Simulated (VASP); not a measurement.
MgSe: single point with r2SCAN

Crystal: MgSe.

```
CELL_PARAMETERS angstrom
2.73610 2.73610 0.00000
-2.73610 2.73610 0.00000
0.00000 2.73610 2.73610
ATOMIC_POSITIONS crystal
Mg 0.00000 0.00000 0.00000
Se 0.50000 0.50000 0.00000
```

- Program: VASP 6.6.1
- Task: single point
- Functional: r2SCAN
- Potentials or basis: VASP PAW PBE potentials, release 64 (Mg, Se)
- Cutoff: 660 eV
- k mesh: 12 × 12 × 12
- Occupations: fermi-dirac, width 0.08 eV
- Spin: no spin polarisation
- Dipole correction: no
- Further INCAR settings: ALGO = Normal; EDIFF = 1e-06; NBANDS = 11

```yaml
Pressure: -0.3 GPa
Band_gap_on_the_k_mesh: 2.44 eV (least direct gap 3.41 eV)
```

Levels at points of the mesh, in eV from the valence-band top:
| k point | band 1 | band 2 | band 3 | band 4 | band 5 | band 6 | band 7 | band 8 |
| --- | --- | --- | --- | --- | --- | --- | --- | --- |
| (0.00, 0.00, 0.00) | -13.32 | 0.00 | 0.00 | 0.00 | 3.41 | 8.03 | 8.03 | 8.03 |
| (0.50, 0.00, 0.00) | -12.19 | -4.91 | -0.60 | -0.60 | 4.51 | 6.70 | 6.70 | 9.57 |
| (0.50, 0.50, 0.00) | -11.86 | -4.26 | -1.79 | -1.79 | 2.44 | 4.56 | 12.74 | 13.18 |

Wall time 56 s on 1 thread of Intel(R) Xeon(R) 6975P-C (Granite Rapids) (shared host), peak memory 0.22 GiB.

Caveat: the PAW data sets were made with another functional, which shifts forces and pressure a little. A k mesh can miss the band edges.
